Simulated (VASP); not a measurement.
# Fe (P6_3/mmc) in VASP: single point with r2SCAN

Aim: the single point of Fe with r2SCAN.

Everything below comes from runs of VASP 6.6.1. Logs are shortened: lines on timing, memory, paths and dates and some standing lists are left out, and cuts for length are marked.

### Step 1. The cell of the first run

The structure is hexagonal, space group P6_3/mmc (No. 194). The conventional cell has a = 2.525 Å, b = 2.525 Å, c = 4.410 Å, α = 90.00°, β = 90.00°, γ = 120.00°. Fe (site symmetry -6m2) has 12 Fe at 2.52 to 2.64 Å within 3.3 Å.

This isn't the form of Fe at room conditions, which is bcc.

### Step 2. Single point, r2SCAN, collinear spin, ferromagnetic start

Input file POSCAR:

```
Fe
1.0
    2.5249375250      0.0000000000      0.0000000000
   -1.2624687625      2.1866600396      0.0000000000
    0.0000000000      0.0000000000      4.4095677250
Fe
2
Direct
    0.3333333333      0.6666666667      0.2500000000
    0.6666666667      0.3333333333      0.7500000000
```

Input file INCAR.step1:

```
SYSTEM = Fe
ALGO = Normal ; EDIFF = 1E-5
ENCUT = 760 ; GGA = PE
GGA_COMPAT = .FALSE. ; ISMEAR = 0
ISPIN = 2 ; LASPH = .TRUE.
LCHARG = .FALSE. ; LMAXMIX = 4
LREAL = .FALSE. ; LWAVE = .TRUE.
MAGMOM = 3.94 3.94 ; NBANDS = 27
NELM = 200 ; PREC = Accurate
SIGMA = 0.1
```

Input file INCAR.step2:

```
SYSTEM = Fe
ALGO = Normal ; EDIFF = 1E-6
ENCUT = 760 ; GGA_COMPAT = .FALSE.
ISIF = 2 ; ISMEAR = 0
ISPIN = 2 ; ISTART = 1
LASPH = .TRUE. ; LCHARG = .FALSE.
LMAXMIX = 4 ; LMIXTAU = .TRUE.
LORBIT = 11 ; LREAL = .FALSE.
LWAVE = .FALSE. ; MAGMOM = 3.94 3.94
METAGGA = R2SCAN ; NBANDS = 27
NELM = 200 ; PREC = Accurate
SIGMA = 0.1
```

Input file KPOINTS:

```
k-points
0
G
  6 6 4
  0 0 0
```

Potentials or basis: VASP PAW PBE potentials, release 64 (Fe_sv).

Command:

```bash
cat potpaw_PBE.64/Fe_sv/POTCAR > POTCAR
cp INCAR.step1 INCAR
mpirun -np 1 vasp_std > vasp.out
cp INCAR.step2 INCAR
mpirun -np 1 vasp_std > vasp.out
```

OUTCAR:

```text
SYSTEM = Fe
   EDIFF = 1E-6
   ENCUT = 760
   ISIF = 2
   ISMEAR = 0
   ISPIN = 2
   ISTART = 1
   LASPH = .TRUE.
   LORBIT = 11
   LREAL = .FALSE.
   METAGGA = R2SCAN
   NELM = 200
   PREC = Accurate

 ion  position               nearest neighbor table
   1  0.333  0.667  0.250-
   2  0.667  0.333  0.750-

  LATTYP: Found a hexagonal cell.
 ALAT       =     2.5249375250
 C/A-ratio  =     1.7464066660

  Lattice vectors:

 A1 = (   2.5249375250,   0.0000000000,   0.0000000000)
 A2 = (  -1.2624687625,   2.1866600396,   0.0000000000)
 A3 = (   0.0000000000,   0.0000000000,   4.4095677250)

Analysis of symmetry for initial positions (statically):
=====================================================================
 Subroutine PRICEL returns:
 Original cell was already a primitive cell.

 Routine SETGRP: Setting up the symmetry group for a
 hexagonal supercell.

 Subroutine GETGRP returns: Found 24 space group operations
 (whereof 12 operations were pure point group operations)
 out of a pool of 24 trial point group operations.

The static configuration has the point symmetry D_3d.
 The point group associated with its full space group is D_6h.

Analysis of symmetry for dynamics (positions and initial velocities):
=====================================================================
 Subroutine PRICEL returns:
 Original cell was already a primitive cell.

 Routine SETGRP: Setting up the symmetry group for a
 hexagonal supercell.

 Subroutine GETGRP returns: Found 24 space group operations
 (whereof 12 operations were pure point group operations)
 out of a pool of 24 trial point group operations.

The dynamic configuration has the point symmetry D_3d.
 The point group associated with its full space group is D_6h.

Analysis of structural, dynamic, and magnetic symmetry:
=====================================================================
 Subroutine PRICEL returns:
 Original cell was already a primitive cell.

 Routine SETGRP: Setting up the symmetry group for a
 hexagonal supercell.

 Subroutine GETGRP returns: Found 24 space group operations
 (whereof 12 operations were pure point group operations)
 out of a pool of 24 trial point group operations.

The overall configuration has the point symmetry D_3d.
 The point group associated with its full space group is D_6h.

 Subroutine INISYM returns: Found 24 space group operations
 (whereof 12 operations are pure point group operations),
 and found     1 'primitive' translations

[... 111 lines left out ...]
  volume/ion in A,a.u.               =      12.17        82.15
  Fermi-wavevector in a.u.,A,eV,Ry     =   1.793283  3.388814 43.754489  3.215864
  Thomas-Fermi vector in A             =   2.855475
   LORBIT       =     11    0 simple, 1 ext, 2 COOP (PROOUT), +10 PAW based schemes
   METAGGA = R2SCAN    functional components
   LHFCALC =     F    Hartree Fock is set to
   AEXX    =    0.0000 exact exchange contribution
   IVDW    =     0    specifies the selected vdW correction
   LEPSILON=     F    determine dielectric tensor
   LRPA    =     F    only Hartree local field effects (RPA)
 spin polarized calculation
 Gauss-broadening in eV      SIGMA  =   0.10
  energy-cutoff  :      760.00
  volume of cell :       24.35
 maximum number of plane-waves:      1184
 NGX is ok and might be reduce to    24

 number of electron      32.0000018 magnetization       5.5277626

 Free energy of the ion-electron system (eV)
  ---------------------------------------------------
  ext. energy  EPLUGINS =         0.00000000
  ---------------------------------------------------
  free energy    TOTEN  =       -28.66805470 eV

  energy without entropy =      -28.65738519  energy(sigma->0) =      -28.66271994

 E-fermi :  11.4275     XC(G=0): -14.4719

 val. band max:       11.4226376232   @ k =   0.3333   0.1667   0.2500
 cond. band min:      11.4821515053   @ k =   0.1667   0.0000   0.0000
 fundamental gap:      0.0595138821
 Fermi energy:        11.4274875167

 spin component 1

 k-point     1 :       0.0000    0.0000    0.0000
  band No.  band energies     occupation
      1     -81.0348      1.00000
      2     -80.9955      1.00000
      3     -45.8113      1.00000
      4     -45.5789      1.00000
      5     -45.5789      1.00000
      6     -45.5496      1.00000
[... 619 lines left out ...]
     26      31.9045      0.00000
     27      32.4660      0.00000
 Fermi energy:        11.4274875167

 spin component 2

 k-point     1 :       0.0000    0.0000    0.0000
  band No.  band energies     occupation
      1     -76.6469      1.00000
      2     -76.5987      1.00000
      3     -41.4845      1.00000
      4     -41.2180      1.00000
      5     -41.2180      1.00000
      6     -41.1836      1.00000
[... 619 lines left out ...]
     26      33.1331      0.00000
     27      33.1503      0.00000

------------------------ aborting loop because EDIFF is reached ----------------------------------------

  FORCE on cell =-STRESS in cart. coord.  units (eV):
  Direction    XX          YY          ZZ          XY          YZ          ZX
  --------------------------------------------------------------------------------------
  -------------------------------------------------------------------------------------
  Total       -0.1427484     -0.1427484     -0.1073783      0.0000000      0.0000000      0.0000000
  in kB       -9.3940743     -9.3940743     -7.0664186      0.0000000      0.0000000      0.0000000
  external PRESSURE =      -8.6181891 kB  Pullay stress =       0.0000000 kB

 VOLUME and BASIS-vectors are now :
 -----------------------------------------------------------------------------
  energy-cutoff  :      760.00
  volume of cell :       24.35
      direct lattice vectors                 reciprocal lattice vectors
     2.524937525  0.000000000  0.000000000     0.396049403  0.228659230  0.000000000
    -1.262468762  2.186660040  0.000000000     0.000000000  0.457318459  0.000000000
     0.000000000  0.000000000  4.409567725     0.000000000  0.000000000  0.226779599

 POSITION                                       TOTAL-FORCE (eV/Angst)
 -----------------------------------------------------------------------------------
     -0.00000      1.45777      1.10239         0.000000     -0.000000      0.000000
      1.26247      0.72889      3.30718        -0.000000      0.000000      0.000000
 -----------------------------------------------------------------------------------
    total drift:                               -0.000000      0.000000     -0.000000

  FREE ENERGIE OF THE ION-ELECTRON SYSTEM (eV)
  ---------------------------------------------------
  free  energy   TOTEN  =       -28.6680546994 eV

  energy  without entropy=      -28.6573851887  energy(sigma->0) =      -28.66271994

 total charge

# of ion       s       p       d       tot
------------------------------------------
    1        2.181   6.036   5.508  13.725
    2        2.181   6.036   5.508  13.725
--------------------------------------------------
tot          4.362  12.071  11.017  27.451

 magnetization (x)

# of ion       s       p       d       tot
------------------------------------------
    1       -0.000  -0.011   2.835   2.824
    2       -0.000  -0.011   2.835   2.824
--------------------------------------------------
tot         -0.000  -0.022   5.670   5.648
```

OUTCAR.step1:

```text
SYSTEM = Fe
   EDIFF = 1E-5
   ENCUT = 760
   GGA = PE
   ISMEAR = 0
   ISPIN = 2
[... 1500 lines left out ...]
     -0.00000      1.45777      1.10239        -0.000000     -0.000000      0.000000
      1.26247      0.72889      3.30718         0.000000      0.000000      0.000000
 -----------------------------------------------------------------------------------
    total drift:                               -0.000000      0.000000     -0.000000

  FREE ENERGIE OF THE ION-ELECTRON SYSTEM (eV)
  ---------------------------------------------------
  free  energy   TOTEN  =       -16.3348441455 eV

  energy  without entropy=      -16.3234434608  energy(sigma->0) =      -16.32914380
```

OSZICAR.step1:

```text
N       E                     dE             d eps       ncg     rms          rms(c)
DAV:   1     0.779605531912E+03    0.77961E+03   -0.23615E+04  2268   0.243E+03
DAV:   2     0.386094289620E+02   -0.74100E+03   -0.71429E+03  2271   0.748E+02
DAV:   3    -0.156845762851E+02   -0.54294E+02   -0.53001E+02  2459   0.254E+02
DAV:   4    -0.174692735471E+02   -0.17847E+01   -0.17836E+01  2767   0.559E+01
DAV:   5    -0.175576506757E+02   -0.88377E-01   -0.88375E-01  2694   0.123E+01    0.198E+01
DAV:   6    -0.164330243600E+02    0.11246E+01   -0.89915E+00  2500   0.596E+01    0.158E+01
DAV:   7    -0.163417914812E+02    0.91233E-01   -0.13982E+00  2523   0.236E+01    0.604E+00
DAV:   8    -0.163428675726E+02   -0.10761E-02   -0.42722E-02  3020   0.346E+00    0.233E+00
DAV:   9    -0.163333710962E+02    0.94965E-02   -0.13432E-02  2905   0.166E+00    0.560E-01
DAV:  10    -0.163347023960E+02   -0.13313E-02   -0.31311E-03  2800   0.950E-01    0.124E-01
DAV:  11    -0.163348229558E+02   -0.12056E-03   -0.21196E-04  2825   0.175E-01    0.585E-02
DAV:  12    -0.163348370876E+02   -0.14132E-04   -0.24160E-05  1907   0.642E-02    0.295E-02
DAV:  13    -0.163348441455E+02   -0.70579E-05   -0.63564E-06  1604   0.310E-02
   1 F= -.16334844E+02 E0= -.16329144E+02  d E =-.114007E-01  mag=     5.2925
```

It took 76 s on 1 thread of AMD EPYC 9R45 (Zen 5), shared host; peak memory 0.17 GiB.

Results:

```yaml
Free_energy: -28.6681 eV
Pressure: -0.9 GPa
Net_moment: 5.53 μB per cell
Site_moments: Fe +2.82 μB
Valence_electrons_inside_the_program's_atomic_spheres: Fe 13.72
```

Stress tensor (GPa, compression positive):
```
-0.94  0.00  0.00
 0.00 -0.94  0.00
 0.00  0.00 -0.71
```

Caveat: the k points lie up to 0.48 Å⁻¹ apart; the PAW data sets were made with another functional, which shifts forces and pressure a little.
